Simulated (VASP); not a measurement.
# Ho2O (P6/mmm) in VASP: single point with PBE

Aim: the single point of Ho2O with PBE.

Program: VASP 6.6.1. These are calculated values, not measurements. Logs are shortened: lines on timing, memory, paths and dates and some standing lists are left out, and cuts for length are marked.

**1. The cell of the first run**

Symmetry: P6/mmm, No. 191, hexagonal system. The conventional cell has a = 4.899 Å, b = 4.899 Å, c = 3.029 Å, α = 90.00°, β = 90.00°, γ = 120.00°. Within 3.7 Å of Ho (site symmetry -6m2) lie 5 Ho at 2.83 to 3.03 Å and 6 O at 3.21 Å. Within 4.0 Å of O (site symmetry 6/mmm) lie 2 O at 3.03 Å and 12 Ho at 3.21 Å.

The cell was generated, and may not be a known phase.

**2. Single point, PBE**

File INCAR:

```
PREC     = Accurate       # precision mode
ENCUT    = 600            # plane-wave cutoff, eV
EDIFF    = 1E-6           # SCF threshold, eV
ISMEAR   = 0              # smearing method
SIGMA    = 0.2            # smearing width, eV
LREAL    = False          # projectors in reciprocal space
LASPH    = True           # aspherical terms in the spheres
NELM     = 200            # most SCF steps
ALGO     = Normal         # electronic algorithm
ISIF     = 2              # what is computed and relaxed
LWAVE    = False          # write WAVECAR
LCHARG   = False          # write CHGCAR
GGA      = PE             # functional
NBANDS   = 19             # bands
GGA_COMPAT= False        
LMAXMIX  = 6              # l up to which the mixer works
```

File KPOINTS:

```
regular mesh
0
Gamma
  5 5 5
```

File POSCAR:

```
Ho2O
1.0
    4.8987378476     -0.0000000031      0.0000000000
   -2.4493689211      4.2424314241      0.0000000000
    0.0000000000      0.0000000000      3.0294876568
Ho O
2 1
Direct
    0.3333333333      0.6666666667      0.5000000000
    0.6666666667      0.3333333333      0.5000000000
    0.0000000000      0.0000000000      0.0000000000
```

Potentials or basis: VASP PAW PBE potentials, release 64 (Ho_3, O), 4f in core.

Started as:

```console
$ cat potpaw_PBE.64/Ho_3/POTCAR potpaw_PBE.64/O/POTCAR > POTCAR
$ mpirun -np 1 vasp_std > vasp.out
```

OUTCAR:

```text
PREC = Accurate
   ENCUT = 600
   EDIFF = 1E-6
   ISMEAR = 0
   LREAL = False
   LASPH = True
   NELM = 200
   ISIF = 2
   GGA = PE

 ion  position               nearest neighbor table
   1  0.333  0.667  0.500-   2 2.83   2 2.83   2 2.83
   2  0.667  0.333  0.500-   1 2.83   1 2.83   1 2.83
   3  0.000  0.000  0.000-

  LATTYP: Found a hexagonal cell.
 ALAT       =     4.8987378476
 C/A-ratio  =     0.6184220816

  Lattice vectors:

 A1 = (   4.8987378476,  -0.0000000031,   0.0000000000)
 A2 = (  -2.4493689211,   4.2424314241,   0.0000000000)
 A3 = (   0.0000000000,   0.0000000000,   3.0294876568)

Analysis of symmetry for initial positions (statically):
=====================================================================
 Subroutine PRICEL returns:
 Original cell was already a primitive cell.

 Routine SETGRP: Setting up the symmetry group for a
 hexagonal supercell.

 Subroutine GETGRP returns: Found 24 space group operations
 (whereof 24 operations were pure point group operations)
 out of a pool of 24 trial point group operations.

The static configuration has the point symmetry D_6h.

Analysis of symmetry for dynamics (positions and initial velocities):
=====================================================================
 Subroutine PRICEL returns:
 Original cell was already a primitive cell.

 Routine SETGRP: Setting up the symmetry group for a
 hexagonal supercell.

 Subroutine GETGRP returns: Found 24 space group operations
 (whereof 24 operations were pure point group operations)
 out of a pool of 24 trial point group operations.

The dynamic configuration has the point symmetry D_6h.

 Subroutine INISYM returns: Found 24 space group operations
 (whereof 24 operations are pure point group operations),
 and found     1 'primitive' translations

----------------------------------------------------------------------------------------

                                     Primitive cell

  volume of cell :      62.9605

  direct lattice vectors                    reciprocal lattice vectors
     4.898737848 -0.000000003  0.000000000     0.204134214  0.117856943  0.000000000
    -2.449368921  4.242431424  0.000000000     0.000000000  0.235713887  0.000000000
     0.000000000  0.000000000  3.029487657     0.000000000  0.000000000  0.330088818

  length of vectors
     4.898737848  4.898737848  3.029487657     0.235713887  0.235713887  0.330088818

  position of ions in fractional coordinates (direct lattice)
     0.333333333  0.666666667  0.500000000
     0.666666667  0.333333333  0.500000000
     0.000000000  0.000000000  0.000000000

  ion indices of the primitive-cell ions
   primitive index   ion index
                 1           1
                 2           2
                 3           3

----------------------------------------------------------------------------------------

 KPOINTS: regular mesh

Automatic generation of k-mesh.
 Grid dimensions read from file:
 generate k-points for:    5    5    5

 Generating k-lattice:

  Cartesian coordinates                     Fractional coordinates (reciprocal lattice)
     0.040826843  0.023571389  0.000000000     0.200000000  0.000000000  0.000000000
     0.000000000  0.047142777  0.000000000    -0.000000000  0.200000000  0.000000000
     0.000000000  0.000000000  0.066017764     0.000000000  0.000000000  0.200000000

  Length of vectors
     0.047142777  0.047142777  0.066017764

  Shift w.r.t. Gamma in fractional coordinates (k-lattice)
     0.000000000  0.000000000  0.000000000

 Subroutine IBZKPT returns following result:
 ===========================================

 Found     15 irreducible k-points:

 Following reciprocal coordinates:
            Coordinates               Weight
  0.000000  0.000000  0.000000      1.000000
  0.200000  0.000000  0.000000      6.000000
  0.400000  0.000000  0.000000      6.000000
  0.200000  0.200000  0.000000      6.000000
  0.400000  0.200000  0.000000      6.000000
  0.000000  0.000000  0.200000      2.000000
  0.200000  0.000000  0.200000     12.000000
  0.400000  0.000000  0.200000     12.000000
  0.200000  0.200000  0.200000     12.000000
  0.400000  0.200000  0.200000     12.000000
  0.000000  0.000000  0.400000      2.000000
  0.200000  0.000000  0.400000     12.000000
  0.400000  0.000000  0.400000     12.000000
  0.200000  0.200000  0.400000     12.000000
  0.400000  0.200000  0.400000     12.000000
   k-points           NKPTS =     15   k-points in BZ     NKDIM =     15   number of bands    NBANDS=     19
   number of dos      NEDOS =    301   number of ions     NIONS =      3
   total plane-waves  NPLWV =  38400
   dimension x,y,z NGX =    40 NGY =   40 NGZ =   24
   dimension x,y,z NGXF=    80 NGYF=   80 NGZF=   48
   ions per type =               2   1
   NGX,Y,Z   is equivalent  to a cutoff of  13.57, 13.57, 13.17 a.u.
   NGXF,Y,Z  is equivalent  to a cutoff of  27.15, 27.15, 26.34 a.u.
 SYSTEM =  unknown system
   PREC   = accura    normal or accurate (medium, high low for compatibility)
   ISTART =      0    job   : 0-new  1-cont  2-samecut
   ICHARG =      2    charge: 1-file 2-atom 10-const
   ISPIN  =      1    spin polarized calculation?
   LNONCOLLINEAR =      F non collinear calculations
   LSORBIT =      F    spin-orbit coupling
   LASPH  =      T    aspherical Exc in radial PAW
   ENCUT  =  600.0 eV  44.10 Ry    6.64 a.u.   9.78  9.78  6.05*2*pi/ulx,y,z
   NELM   =    200;   NELMIN=  2; NELMDL= -5     # of ELM steps
   EDIFF  = 0.1E-05   stopping-criterion for ELM
   LREAL  =      F    real-space projection
   EDIFFG = 0.1E-04   stopping-criterion for IOM
   NSW    =      0    number of steps for IOM
   IBRION =     -1    ionic relax: 0-MD 1-quasi-New 2-CG
   NFREE  =      0    steps in history (QN), initial steepest desc. (CG)
   ISIF   =      2    stress and relaxation
   ISYM   =      2    0-nonsym 1-usesym 2-fastsym
   POTIM  = 0.5000    time-step for ionic-motion
   TEBEG  =    0.0;   TEEND  =   0.0 temperature during run
   PSTRESS=    0.0 pullay stress
   NELECT =      24.0000    total number of electrons
   NUPDOWN=      -1.0000    fix difference up-down
   EMIN   =  10.00;   EMAX   =-10.00  energy-range for DOS
   EFERMI =   0.00;   METHOD = LEGACY
   ISMEAR =     0;   SIGMA  =   0.20  broadening in eV -4-tet -1-fermi 0-gaus
   EFERMI_NEDOS =   21; number of points for ismear=-14 and -15
   IALGO  =     38    algorithm
   IMIX   =      4    mixing-type and parameters
     AMIX     =   0.40;   BMIX     =  1.00
     AMIX_MAG =   1.60;   BMIX_MAG =  1.00
  volume/ion in A,a.u.               =      20.99       141.63
  Fermi-wavevector in a.u.,A,eV,Ry     =   1.187014  2.243131 19.170639  1.409002
  Thomas-Fermi vector in A             =   2.323174
   LORBIT       =      0    0 simple, 1 ext, 2 COOP (PROOUT), +10 PAW based schemes
   GGA     = PE    functional components
   LHFCALC =     F    Hartree Fock is set to
   AEXX    =    0.0000 exact exchange contribution
   IVDW    =     0    specifies the selected vdW correction
   LEPSILON=     F    determine dielectric tensor
   LRPA    =     F    only Hartree local field effects (RPA)
 non-spin polarized calculation
 Gauss-broadening in eV      SIGMA  =   0.20
  energy-cutoff  :      600.00
  volume of cell :       62.96
 maximum number of plane-waves:      2116
 NGX is ok and might be reduce to    40
   NGX = 19   NGY = 19   NGZ = 13

 number of electron      23.9999997 magnetization

 Free energy of the ion-electron system (eV)
  ---------------------------------------------------
  ext. energy  EPLUGINS =         0.00000000
  ---------------------------------------------------
  free energy    TOTEN  =       -12.00107013 eV

  energy without entropy =      -11.90210004  energy(sigma->0) =      -11.95158509

 E-fermi :   3.4321     XC(G=0): -10.4373

 val. band max:        3.3887726906   @ k =   0.4000   0.0000   0.2000
 cond. band min:       3.4465877879   @ k =   0.2000   0.2000   0.4000
 fundamental gap:      0.0578150972
 Fermi energy:         3.4320556908

 k-point     1 :       0.0000    0.0000    0.0000
  band No.  band energies     occupation
      1     -21.8262      2.00000
      2     -21.8262      2.00000
      3     -20.4157      2.00000
      4     -20.4157      2.00000
      5     -20.3681      2.00000
      6     -20.0229      2.00000
[... 11 lines left out ...]
     18       7.1824      0.00000
     19       7.1824      0.00000

 k-point     2 :       0.2000    0.0000    0.0000
  band No.  band energies     occupation
      1     -21.8708      2.00000
      2     -21.7376      2.00000
      3     -20.5203      2.00000
      4     -20.3602      2.00000
      5     -20.3398      2.00000
      6     -20.0524      2.00000
[... 11 lines left out ...]
     18       7.1096      0.00000
     19       7.2999      0.00000

 k-point     3 :       0.4000    0.0000    0.0000
  band No.  band energies     occupation
      1     -21.9368      2.00000
      2     -21.5564      2.00000
      3     -20.7246      2.00000
      4     -20.2765      2.00000
      5     -20.2734      2.00000
      6     -20.1207      2.00000
[... 11 lines left out ...]
     18       7.6661      0.00000
     19       7.9438      0.00000

 k-point     4 :       0.2000    0.2000    0.0000
  band No.  band energies     occupation
      1     -21.9487      2.00000
      2     -21.5526      2.00000
      3     -20.7223      2.00000
      4     -20.2899      2.00000
      5     -20.2696      2.00000
      6     -20.1038      2.00000
[... 209 lines left out ...]
     18       8.5541      0.00000
     19       8.8946      0.00000

 k-point    14 :       0.2000    0.2000    0.4000
  band No.  band energies     occupation
      1     -21.7823      2.00000
      2     -21.4468      2.00000
      3     -21.4020      2.00000
      4     -21.1824      2.00000
      5     -20.5942      2.00000
      6     -20.1644      2.00000
[... 11 lines left out ...]
     18       8.0703      0.00000
     19       8.2191      0.00000

 k-point    15 :       0.4000    0.2000    0.4000
  band No.  band energies     occupation
      1     -21.8273      2.00000
      2     -21.3657      2.00000
      3     -21.2701      2.00000
      4     -21.1961      2.00000
      5     -20.8028      2.00000
      6     -20.1101      2.00000
[... 11 lines left out ...]
     18       8.2489      0.00000
     19       8.4793      0.00000

------------------------ aborting loop because EDIFF is reached ----------------------------------------

  FORCE on cell =-STRESS in cart. coord.  units (eV):
  Direction    XX          YY          ZZ          XY          YZ          ZX
  --------------------------------------------------------------------------------------
  -------------------------------------------------------------------------------------
  Total        0.4705825      0.4705825      0.1278943      0.0000000     -0.0000000      0.0000000
  in kB       11.9750725     11.9750725      3.2545708      0.0000000     -0.0000000      0.0000000
  external PRESSURE =       9.0682386 kB  Pullay stress =       0.0000000 kB

 VOLUME and BASIS-vectors are now :
 -----------------------------------------------------------------------------
  energy-cutoff  :      600.00
  volume of cell :       62.96
      direct lattice vectors                 reciprocal lattice vectors
     4.898737848 -0.000000003  0.000000000     0.204134214  0.117856943  0.000000000
    -2.449368921  4.242431424  0.000000000     0.000000000  0.235713887  0.000000000
     0.000000000  0.000000000  3.029487657     0.000000000  0.000000000  0.330088818

 POSITION                                       TOTAL-FORCE (eV/Angst)
 -----------------------------------------------------------------------------------
      0.00000      2.82829      1.51474        -0.000000     -0.000000      0.000000
      2.44937      1.41414      1.51474         0.000000      0.000000      0.000000
      0.00000      0.00000      0.00000         0.000000     -0.000000      0.000000
 -----------------------------------------------------------------------------------
    total drift:                                0.000000     -0.000000      0.000000

  FREE ENERGIE OF THE ION-ELECTRON SYSTEM (eV)
  ---------------------------------------------------
  free  energy   TOTEN  =       -12.0010701279 eV

  energy  without entropy=      -11.9021000434  energy(sigma->0) =      -11.95158509
```

It took 38 s on 1 thread of Intel Xeon 8259CL, shared host; peak memory 0.2 GiB.

What came out:

```yaml
Free_energy: -12.0011 eV
Pressure: 0.9 GPa
Band_gap_on_the_k_mesh: zero (bands 12 and 13 overlap by 1.23 eV)
```

Stress tensor (GPa, compression positive):
```
1.20 0.00 0.00
0.00 1.20 0.00
0.00 0.00 0.33
```

Caveat: the k points lie up to 0.41 Å⁻¹ apart, too coarse for converged energies and pressures of a metal; spin-orbit coupling is left out, which moves the levels of the heavy elements; the 4f electrons are frozen in the core, so they carry no moment and show no levels; the run has no spin polarisation. With open d or f shells a metallic result of PBE can be an artefact of self-interaction; +U or a hybrid may open a gap.

The gap in the log of VASP goes by the Fermi energy; the results here count the filled bands.